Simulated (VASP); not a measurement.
Write the native input for VASP 6.6.1 that does the following.

* Task: single point
* Functional: PBE
* Potentials or basis: VASP PAW PBE potentials, release 64 (Rb_sv, Mg, Ag, C, N)
* Cutoff: 520 eV
* k mesh: 4 × 4 × 4
* Occupations: gaussian, width 0.1 eV
* Spin: collinear spin
* Starting moments: [0.0, 0.0, 0.0, 1.0, 0.0, 0.0, 0.0, 0.0, 0.0, 0.0, 0.0, 0.0, 0.0, 0.0, 0.0, 0.0] μB
* Dipole correction: no
* Further INCAR settings: LREAL = Auto; ALGO = Normal; EDIFF = 1e-06; NBANDS = 60

The structure of Rb2MgAgC6N6 lies in POSCAR:

```
Rb2MgAgC6N6
1.0
    0.0000000000      5.6420336354      5.6420336354
    5.6420336354      0.0000000000      5.6420336354
    5.6420336354      5.6420336354      0.0000000000
Rb Mg Ag C N
2 1 1 6 6
Direct
    0.2500000000      0.2500000000      0.2500000000
    0.7500000000      0.7500000000      0.7500000000
    0.5000000000      0.5000000000      0.5000000000
    0.0000000000      0.0000000000      0.0000000000
    0.7942522722      0.2057477278      0.2057477278
    0.2057477278      0.7942522722      0.2057477278
    0.2057477278      0.2057477278      0.7942522722
    0.2057477278      0.7942522722      0.7942522722
    0.7942522722      0.2057477278      0.7942522722
    0.7942522722      0.7942522722      0.2057477278
    0.6905294914      0.3094705086      0.3094705086
    0.3094705086      0.6905294914      0.3094705086
    0.3094705086      0.3094705086      0.6905294914
    0.3094705086      0.6905294914      0.6905294914
    0.6905294914      0.3094705086      0.6905294914
    0.6905294914      0.6905294914      0.3094705086
```

One way to write it, as run:

INCAR

```
PREC = Accurate
ENCUT = 520
EDIFF = 1E-6
ISMEAR = 0
SIGMA = 0.1
LREAL = Auto
LASPH = T
NELM = 150
ALGO = Normal
ISIF = 2
LWAVE = F
LCHARG = T
ISPIN = 2
MAGMOM = 0 0 0 1 0 0 0 0 0 0 0 0 0 0 0 0
LORBIT = 11
LMAXMIX = 4
GGA = PE
LELF = T
LVHAR = T
NBANDS = 60
```

KPOINTS

```
Automatic mesh
0
Gamma
  4 4 4
```

Potentials or basis: VASP PAW PBE potentials, release 64 (Rb_sv, Mg, Ag, C, N).

The run is started by

```sh
$ cat potpaw_PBE.64/Rb_sv/POTCAR potpaw_PBE.64/Mg/POTCAR potpaw_PBE.64/Ag/POTCAR potpaw_PBE.64/C/POTCAR potpaw_PBE.64/N/POTCAR > POTCAR
$ mpirun -np 1 vasp_std > vasp.out
```

It gave:

- Pressure: 0.5 GPa
- Largest force: 0.418 eV/Å
- Band gap on the k mesh: zero (filled and empty bands overlap)
- Net moment: 1.00 μB per cell
- Site moments: Rb +0.00; Mg +0.00; Ag +0.41; C +0.07; N +0.00 μB
- Valence electrons inside the program's atomic spheres: Rb 7.29; Mg 0.34; Ag 9.76; C 2.56; N 3.90

Wall time 13 min on 1 thread of Intel(R) Xeon(R) Processor (Emerald Rapids) (shared host), peak memory 0.79 GiB.
